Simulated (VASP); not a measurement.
# Fe (P6_3/mmc) in VASP: a series of runs

Fe is run at these levels: PBEsol; tasks: single point, relaxation of cell and atoms.

Program: VASP 6.6.1. These are calculated values, not measurements. Logs are shortened: lines on timing, memory, paths and dates and some standing lists are left out, and cuts for length are marked.

**1. The cell of the first run**

Symmetry: P6_3/mmc, No. 194, hexagonal system. The conventional cell has a = 2.429 Å, b = 2.429 Å, c = 3.842 Å, α = 90.00°, β = 90.00°, γ = 120.00°. Fe (site symmetry -6m2) has 12 Fe at 2.38 to 2.43 Å within 3.1 Å.

This isn't the form of Fe at room conditions, which is bcc.

**2. Single point, PBEsol**

INCAR

```
PREC     = Accurate       # precision mode
ENCUT    = 520            # plane-wave cutoff, eV
EDIFF    = 1E-6           # SCF threshold, eV
ISMEAR   = 0              # smearing method
SIGMA    = 0.1            # smearing width, eV
LREAL    = False          # projectors in reciprocal space
LASPH    = True           # aspherical terms in the spheres
NELM     = 80             # most SCF steps
ALGO     = Fast           # electronic algorithm
ISIF     = 2              # what is computed and relaxed
LWAVE    = False          # write WAVECAR
LCHARG   = False          # write CHGCAR
GGA      = PS             # functional
NBANDS   = 15             # bands
```

KPOINTS

```
regular mesh
0
Gamma
  18 18 12
```

POSCAR

```
Fe
1.0
    2.4289031397      0.0000000000      0.0000000000
   -1.2144515698      2.1034918223      0.0000000000
    0.0000000000      0.0000000000      3.8416629235
Fe
2
Direct
    0.3333333333      0.6666666667      0.2500000000
    0.6666666667      0.3333333333      0.7500000000
```

Potentials or basis: VASP PAW PBE potentials, release 64 (Fe).

The run is started by

```sh
cat potpaw_PBE.64/Fe/POTCAR > POTCAR
mpirun -np 1 vasp_std > vasp.out
```

OUTCAR:

```text
PREC = Accurate
   ENCUT = 520
   EDIFF = 1E-6
   ISMEAR = 0
   LREAL = False
   LASPH = True
   NELM = 80
   ISIF = 2
   GGA = PS

 ion  position               nearest neighbor table
   1  0.333  0.667  0.250-   2 2.38   2 2.38   2 2.38   2 2.38   2 2.38   2 2.38
   2  0.667  0.333  0.750-   1 2.38   1 2.38   1 2.38   1 2.38   1 2.38   1 2.38

  LATTYP: Found a hexagonal cell.
 ALAT       =     2.4289031397
 C/A-ratio  =     1.5816451717

  Lattice vectors:

 A1 = (   2.4289031397,   0.0000000000,   0.0000000000)
 A2 = (  -1.2144515698,   2.1034918223,   0.0000000000)
 A3 = (   0.0000000000,   0.0000000000,   3.8416629235)

Analysis of symmetry for initial positions (statically):
=====================================================================
 Subroutine PRICEL returns:
 Original cell was already a primitive cell.

 Routine SETGRP: Setting up the symmetry group for a
 hexagonal supercell.

 Subroutine GETGRP returns: Found 24 space group operations
 (whereof 12 operations were pure point group operations)
 out of a pool of 24 trial point group operations.

The static configuration has the point symmetry D_3d.
 The point group associated with its full space group is D_6h.

Analysis of symmetry for dynamics (positions and initial velocities):
=====================================================================
 Subroutine PRICEL returns:
 Original cell was already a primitive cell.

 Routine SETGRP: Setting up the symmetry group for a
 hexagonal supercell.

 Subroutine GETGRP returns: Found 24 space group operations
 (whereof 12 operations were pure point group operations)
 out of a pool of 24 trial point group operations.

The dynamic configuration has the point symmetry D_3d.
 The point group associated with its full space group is D_6h.

 Subroutine INISYM returns: Found 24 space group operations
 (whereof 12 operations are pure point group operations),
 and found     1 'primitive' translations

----------------------------------------------------------------------------------------

                                     Primitive cell

  volume of cell :      19.6277

  direct lattice vectors                    reciprocal lattice vectors
     2.428903140  0.000000000  0.000000000     0.411708472  0.237699997  0.000000000
    -1.214451570  2.103491822  0.000000000     0.000000000  0.475399994  0.000000000
     0.000000000  0.000000000  3.841662923     0.000000000  0.000000000  0.260303941

  length of vectors
     2.428903140  2.428903140  3.841662923     0.475399994  0.475399994  0.260303941

  position of ions in fractional coordinates (direct lattice)
     0.333333333  0.666666667  0.250000000
     0.666666667  0.333333333  0.750000000

  ion indices of the primitive-cell ions
   primitive index   ion index
                 1           1
                 2           2

----------------------------------------------------------------------------------------

 KPOINTS: regular mesh

Automatic generation of k-mesh.
 Grid dimensions read from file:
 generate k-points for:   18   18   12

 Generating k-lattice:

  Cartesian coordinates                     Fractional coordinates (reciprocal lattice)
     0.022872693  0.013205555  0.000000000     0.055555556 -0.000000000  0.000000000
     0.000000000  0.026411111  0.000000000     0.000000000  0.055555556  0.000000000
     0.000000000  0.000000000  0.021691995     0.000000000  0.000000000  0.083333333

  Length of vectors
     0.026411111  0.026411111  0.021691995

  Shift w.r.t. Gamma in fractional coordinates (k-lattice)
     0.000000000  0.000000000  0.000000000

 Subroutine IBZKPT returns following result:
 ===========================================

 Found    259 irreducible k-points:

 Following reciprocal coordinates:
            Coordinates               Weight
  0.000000  0.000000  0.000000      1.000000
  0.055556  0.000000  0.000000      6.000000
  0.111111  0.000000  0.000000      6.000000
  0.166667  0.000000  0.000000      6.000000
  0.222222  0.000000  0.000000      6.000000
  0.277778  0.000000  0.000000      6.000000
[... 16 lines left out ...]
  0.333333  0.111111  0.000000     12.000000
  0.388889  0.111111  0.000000     12.000000
 [... further k-points ...]
   k-points           NKPTS =    259   k-points in BZ     NKDIM =    259   number of bands    NBANDS=     15
   number of dos      NEDOS =    301   number of ions     NIONS =      2
   total plane-waves  NPLWV =   9720
   dimension x,y,z NGX =    18 NGY =   18 NGZ =   30
   dimension x,y,z NGXF=    36 NGYF=   36 NGZF=   60
   ions per type =               2
   NGX,Y,Z   is equivalent  to a cutoff of  12.32, 12.32, 12.98 a.u.
   NGXF,Y,Z  is equivalent  to a cutoff of  24.64, 24.64, 25.96 a.u.
 SYSTEM =  unknown system
   PREC   = accura    normal or accurate (medium, high low for compatibility)
   ISTART =      0    job   : 0-new  1-cont  2-samecut
   ICHARG =      2    charge: 1-file 2-atom 10-const
   ISPIN  =      1    spin polarized calculation?
   LNONCOLLINEAR =      F non collinear calculations
   LSORBIT =      F    spin-orbit coupling
   LASPH  =      T    aspherical Exc in radial PAW
   ENCUT  =  520.0 eV  38.22 Ry    6.18 a.u.   4.52  4.52  7.14*2*pi/ulx,y,z
   NELM   =     80;   NELMIN=  2; NELMDL= -5     # of ELM steps
   EDIFF  = 0.1E-05   stopping-criterion for ELM
   LREAL  =      F    real-space projection
   EDIFFG = 0.1E-04   stopping-criterion for IOM
   NSW    =      0    number of steps for IOM
   IBRION =     -1    ionic relax: 0-MD 1-quasi-New 2-CG
   NFREE  =      0    steps in history (QN), initial steepest desc. (CG)
   ISIF   =      2    stress and relaxation
   ISYM   =      2    0-nonsym 1-usesym 2-fastsym
   POTIM  = 0.5000    time-step for ionic-motion
   TEBEG  =    0.0;   TEEND  =   0.0 temperature during run
   PSTRESS=    0.0 pullay stress
   NELECT =      16.0000    total number of electrons
   NUPDOWN=      -1.0000    fix difference up-down
   EMIN   =  10.00;   EMAX   =-10.00  energy-range for DOS
   EFERMI =   0.00;   METHOD = LEGACY
   ISMEAR =     0;   SIGMA  =   0.10  broadening in eV -4-tet -1-fermi 0-gaus
   EFERMI_NEDOS =   21; number of points for ismear=-14 and -15
   IALGO  =     68    algorithm
   IMIX   =      4    mixing-type and parameters
     AMIX     =   0.40;   BMIX     =  1.00
     AMIX_MAG =   1.60;   BMIX_MAG =  1.00
  volume/ion in A,a.u.               =       9.81        66.23
  Fermi-wavevector in a.u.,A,eV,Ry     =   1.529295  2.889949 31.820552  2.338745
  Thomas-Fermi vector in A             =   2.636936
   LORBIT       =      0    0 simple, 1 ext, 2 COOP (PROOUT), +10 PAW based schemes
   GGA     = PS    functional components
   LHFCALC =     F    Hartree Fock is set to
   AEXX    =    0.0000 exact exchange contribution
   IVDW    =     0    specifies the selected vdW correction
   LEPSILON=     F    determine dielectric tensor
   LRPA    =     F    only Hartree local field effects (RPA)
 non-spin polarized calculation
 RMM-DIIS sequential band-by-band and
 Gauss-broadening in eV      SIGMA  =   0.10
  energy-cutoff  :      520.00
  volume of cell :       19.63
 maximum number of plane-waves:       548
   NGX =  9   NGY =  9   NGZ = 15

 number of electron      16.0000008 magnetization

 Free energy of the ion-electron system (eV)
  ---------------------------------------------------
  ext. energy  EPLUGINS =         0.00000000
  ---------------------------------------------------
  free energy    TOTEN  =       -17.87583749 eV

  energy without entropy =      -17.86297221  energy(sigma->0) =      -17.86940485

 E-fermi :   7.1626     XC(G=0): -14.1746

 val. band max:        7.1519446710   @ k =   0.3889   0.0000   0.3333
 cond. band min:       7.1629660496   @ k =   0.4444   0.1111   0.4167
 fundamental gap:      0.0110213786
 Fermi energy:         7.1626030151

 k-point     1 :       0.0000    0.0000    0.0000
  band No.  band energies     occupation
      1      -2.0015      2.00000
      2       1.9854      2.00000
      3       5.4202      2.00000
      4       5.4202      2.00000
      5       5.5527      2.00000
      6       5.9156      2.00000
      7       5.9156      2.00000
      8       6.2820      2.00000
      9       6.2820      2.00000
     10       7.6922      0.00000
     11       7.9286      0.00000
     12       7.9286      0.00000
     13      16.3064      0.00000
     14      29.3788      0.00000
     15      33.1570      0.00000

 k-point     2 :       0.0556    0.0000    0.0000
  band No.  band energies     occupation
      1      -1.8827      2.00000
      2       2.0640      2.00000
      3       5.2392      2.00000
      4       5.4887      2.00000
      5       5.7067      2.00000
      6       5.8803      2.00000
      7       5.9756      2.00000
      8       6.1979      2.00000
      9       6.2341      2.00000
     10       6.8846      1.99992
     11       7.9521      0.00000
     12       8.8851      0.00000
     13      16.3110      0.00000
     14      28.9574      0.00000
     15      31.7398      0.00000

 k-point     3 :       0.1111    0.0000    0.0000
  band No.  band energies     occupation
      1      -1.5331      2.00000
      2       2.2833      2.00000
      3       4.9671      2.00000
      4       5.6896      2.00000
      5       5.7289      2.00000
      6       5.7569      2.00000
      7       5.9459      2.00000
      8       6.1041      2.00000
      9       6.1507      2.00000
     10       6.3913      2.00000
     11       8.0119      0.00000
     12      10.0453      0.00000
     13      16.3283      0.00000
     14      27.3980      0.00000
     15      30.5710      0.00000

 k-point     4 :       0.1667    0.0000    0.0000
  band No.  band energies     occupation
      1      -0.9740      2.00000
      2       2.5864      2.00000
      3       4.6757      2.00000
      4       5.0094      2.00000
      5       5.6248      2.00000
      6       5.9225      2.00000
      7       6.0076      2.00000
      8       6.2082      2.00000
      9       6.2118      2.00000
     10       6.4261      2.00000
     11       8.0866      0.00000
     12      11.2873      0.00000
     13      16.3660      0.00000
     14      25.1130      0.00000
     15      29.0558      0.00000
[... 307 lines left out ...]
 k-point    22 :       0.2778    0.1111    0.0000
  band No.  band energies     occupation
      1       1.6563      2.00000
      2       3.0473      2.00000
      3       3.3307      2.00000
      4       4.1240      2.00000
      5       5.1536      2.00000
      6       5.6945      2.00000
      7       5.8174      2.00000
      8       7.1061      1.57608
      9       7.5683      0.00000
     10       8.2044      0.00000
     11       8.2297      0.00000
     12      15.7865      0.00000
     13      16.3129      0.00000
     14      19.0736      0.00000
     15      22.3948      0.00000

 k-point    23 :       0.3333    0.1111    0.0000
  band No.  band energies     occupation
      1       2.2486      2.00000
      2       2.8767      2.00000
      3       3.0494      2.00000
      4       4.3292      2.00000
      5       5.0763      2.00000
      6       5.6553      2.00000
      7       5.8832      2.00000
      8       7.5250      0.00000
      9       7.9006      0.00000
     10       8.2247      0.00000
     11       8.9365      0.00000
     12      15.0292      0.00000
     13      17.1873      0.00000
     14      18.8876      0.00000
     15      21.6320      0.00000

 k-point    24 :       0.3889    0.1111    0.0000
  band No.  band energies     occupation
      1       2.5434      2.00000
      2       2.7582      2.00000
      3       2.8785      2.00000
      4       4.5887      2.00000
      5       5.0423      2.00000
      6       5.5358      2.00000
      7       6.0297      2.00000
      8       7.8837      0.00000
      9       8.0840      0.00000
     10       8.2362      0.00000
     11       9.7974      0.00000
     12      13.4293      0.00000
     13      18.5120      0.00000
     14      19.4229      0.00000
     15      21.0731      0.00000

 [... further k-points ...]

------------------------ aborting loop because EDIFF is reached ----------------------------------------

  FORCE on cell =-STRESS in cart. coord.  units (eV):
  Direction    XX          YY          ZZ          XY          YZ          ZX
  --------------------------------------------------------------------------------------
  -------------------------------------------------------------------------------------
  Total       -0.0296320     -0.0296320     -0.0473161     -0.0000000      0.0000000      0.0000000
  in kB       -2.4188050     -2.4188050     -3.8623314     -0.0000000      0.0000000      0.0000000
  external PRESSURE =      -2.8999805 kB  Pullay stress =       0.0000000 kB

 VOLUME and BASIS-vectors are now :
 -----------------------------------------------------------------------------
  energy-cutoff  :      520.00
  volume of cell :       19.63
      direct lattice vectors                 reciprocal lattice vectors
     2.428903140  0.000000000  0.000000000     0.411708472  0.237699997  0.000000000
    -1.214451570  2.103491822  0.000000000     0.000000000  0.475399994  0.000000000
     0.000000000  0.000000000  3.841662923     0.000000000  0.000000000  0.260303941

 POSITION                                       TOTAL-FORCE (eV/Angst)
 -----------------------------------------------------------------------------------
     -0.00000      1.40233      0.96042        -0.000000      0.000000      0.000000
      1.21445      0.70116      2.88125         0.000000     -0.000000      0.000000
 -----------------------------------------------------------------------------------
    total drift:                                0.000000     -0.000000     -0.000000

  FREE ENERGIE OF THE ION-ELECTRON SYSTEM (eV)
  ---------------------------------------------------
  free  energy   TOTEN  =       -17.8758374913 eV

  energy  without entropy=      -17.8629722140  energy(sigma->0) =      -17.86940485
```

Wall time 97 s (1 thread of Intel Xeon 8259CL, shared host); peak memory 0.18 GiB.

Results:

| Quantity | Value |
| --- | --- |
| Free energy | -17.8758 eV |
| Pressure | -0.3 GPa |
| Band gap on the k mesh | zero (bands 8 and 9 overlap by 2.04 eV) |

Caveat: the PAW data sets were made with another functional, which shifts forces and pressure a little; the run has no spin polarisation. Spin polarisation is off, so any magnetic state and its effect on volume and gap are missing.

**3. Relaxation of cell and atoms, PBEsol**

INCAR

```
SYSTEM = Fe
  ALGO = Normal
  EDIFF = 1E-7
  EDIFFG = -0.01
  ENCUT = 600
  GGA = PS
  IBRION = 2
  ISIF = 3
  ISMEAR = 0
  LASPH = .TRUE.
  LCHARG = .FALSE.
  LREAL = .FALSE.
  LWAVE = .FALSE.
  NELM = 80
  NSW = 80
  PREC = Accurate
  SIGMA = 0.1
```

KPOINTS

```
k-points
0
G
  18 18 12
  0 0 0
```

POSCAR

```
Fe
1.0
    2.4275576560      0.0000000000      0.0000000000
   -1.2137788280      2.1023265992      0.0000000000
    0.0000000000      0.0000000000      3.8464955664
Fe
2
Direct
    0.3333333333      0.6666666667      0.2500000000
    0.6666666667      0.3333333333      0.7500000000
```

Potentials or basis: VASP PAW PBE potentials, release 64 (Fe).

The run is started by

```sh
cat potpaw_PBE.64/Fe/POTCAR > POTCAR
mpirun -np 1 vasp_std > vasp.out
```

Wall time 3.6 min (1 thread of Intel Xeon 8259CL, shared host); peak memory 0.2 GiB.

Results (log left out):

* Free energy: -17.8751 eV
* Relaxed volume: 9.80 Å³/atom
* Relaxed cell: a = 2.428 Å, b = 2.428 Å, c = 3.838 Å, α = 90.00°, β = 90.00°, γ = 120.00°
* Space group after relaxing (to 0.1 Å): P6_3/mmc (No. 194)
* Energy gained by relaxing: 0.1 meV/atom
* Ionic steps: 4
* Pressure after relaxing: -0.1 GPa
* Band gap on the k mesh: zero (bands 8 and 9 overlap by 2.05 eV)

Stress tensor (GPa, compression positive):
```
-0.13  0.00  0.00
 0.00 -0.13  0.00
 0.00  0.00  0.08
```

Step by step:
| step | energy change (eV) | largest force (eV/Å) | pressure (GPa) | volume (Å³) |
| --- | --- | --- | --- | --- |
| 1 | 0.0000 | 0.0000 | -0.61 | 19.63 |
| 2 | 0.0001 | 0.0000 | 1.12 | 19.52 |
| 3 | -0.0001 | 0.0000 | 0.15 | 19.59 |
| 4 | -0.0002 | 0.0000 | -0.06 | 19.60 |

Final structure:
```
Fe
1.0
     2.42829    0.00000    0.00000
    -1.21415    2.10296    0.00000
     0.00000    0.00000    3.83800
Fe
2
Direct
  0.33333 0.66667 0.25000
  0.66667 0.33333 0.75000
```

Levels at points of the mesh, in eV from the Fermi level:
```tsv
k point	band 4	band 5	band 6	band 7	band 8	band 9	band 10	band 11	band 12
(0.00, 0.00, 0.00)	-1.75	-1.61	-1.25	-1.25	-0.89	-0.89	0.54	0.77	0.77
(0.50, 0.00, 0.00)	-2.14	-2.07	-1.60	-1.12	0.88	1.12	1.16	2.82	5.05
(0.00, 0.00, 0.50)	-2.19	-1.87	-1.87	-1.87	-1.87	0.35	0.35	0.35	0.35
(0.50, 0.00, 0.50)	-3.33	-0.68	-0.68	0.12	0.12	1.03	1.03	2.58	2.58
```

Caveat: the PAW data sets were made with another functional, which shifts forces and pressure a little; the run has no spin polarisation. Spin polarisation is off, so any magnetic state and its effect on volume and gap are missing.
